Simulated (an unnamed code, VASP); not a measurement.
MgSc2C2: VASP beside the unnamed code

```
CELL_PARAMETERS angstrom
-2.01554 2.55824 3.89535
2.01554 -2.55824 3.89535
2.01554 2.55824 -3.89535
ATOMIC_POSITIONS crystal
Mg 0.00000 0.00000 0.00000
Sc 0.29828 0.79828 0.50000
Sc 0.70172 0.20172 0.50000
C 0.73279 0.50000 0.23279
C 0.26721 0.50000 0.76721
```

Change from the starting cell: species swapped into the Tm2GaNi2 type (Immm, No. 71).

Alike in both runs: task relaxation of cell and atoms; functional PBE; k mesh 6 × 6 × 6; occupations gaussian, width 0.1 eV; no spin polarisation.

|  | VASP | unnamed code |
| --- | --- | --- |
| version | VASP 6.6.1 | unnamed code |
| potentials or method | VASP PAW PBE potentials, release 64 (Mg, Sc_sv, C), cutoff 600 eV | scalar-relativistic, plane waves, PAW |
| valence electrons in the cell | 32 | 40 |

```tsv
	VASP	unnamed code	unnamed code less VASP
gap on the k mesh at the Fermi level, each at its own relaxed structure (eV)	none	none	-
relaxed volume (Å³/atom)	13.45	13.40	-0.046
relaxed cell length with the largest relative difference (Å)	5.088	5.072	-0.0156
```

A gap of «none» marks a metal or a gap that the smearing closes. VASP's potentials hold 32 valence electrons a cell and the unnamed code's 40, so a difference there can come from the potentials and not from the codes.

Noted on VASP's run: the volume moved by over 15 %.

Run times:

|  | VASP | unnamed code |
| --- | --- | --- |
| wall time | not given | 118 s |
| run on | 1 core | 1 thread |
| processor | Intel Xeon 6975P-C | Arm Neoverse N1 |
| launch command | `mpirun -np 1 vasp_std > vasp.out` | `dft run input.yaml --threads 1 --pin off --max-ram 2560MiB --backend cpu --events-out ev --progress --plain --runs-dir out` |

Each run was timed once on a host shared with other jobs, which can slow it. The unnamed code's time covers its whole relaxation, of 11 steps. The unnamed code was a development build. These times show the scale of the cost.
